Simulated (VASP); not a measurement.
Crystal: HgTe.

```
Hg Te
1.0
     0.00000    3.02040    3.02040
     3.02040    0.00000    3.02040
     3.02040    3.02040    0.00000
Hg Te
1 1
Direct
  0.00000 0.00000 0.00000
  0.50000 0.50000 0.50000
```

Base run:

| Item | Value |
| --- | --- |
| Program | VASP 6.6.1 |
| Functional | PBE |
| Potentials or basis | VASP PAW PBE potentials, release 64 (Hg, Te) |
| Cutoff | 500 eV |
| k mesh | 8 × 8 × 8 |
| Occupations | fermi-dirac, width 0.02 eV |
| Spin | no spin polarisation |

Its results: band gap on the k mesh zero (bands 9 and 10 overlap by 2.68 eV); pressure 2.6 GPa.

Question: The run is repeated on the same cell with these changes: functional from PBE to r2SCAN; cutoff from 500 eV to 550 eV. What comes out?

Answer: Band gap on the k mesh zero (bands 9 and 10 overlap by 2.77 eV); pressure 1.7 GPa.

Caveats: spin-orbit coupling is left out, which moves the levels of the heavy elements; the PAW data sets were made with another functional, which shifts forces and pressure a little (at least some runs).

Wall times with 2 atoms in the input: PBE single point, 18 s; r2SCAN single point, 85 s. They ran on one MPI rank of Intel Xeon Platinum 8488C (Sapphire Rapids). Launch command: `mpirun -np 1 vasp_std > vasp.out`. Each time covers all that its run computed. The hosts were shared with other jobs.
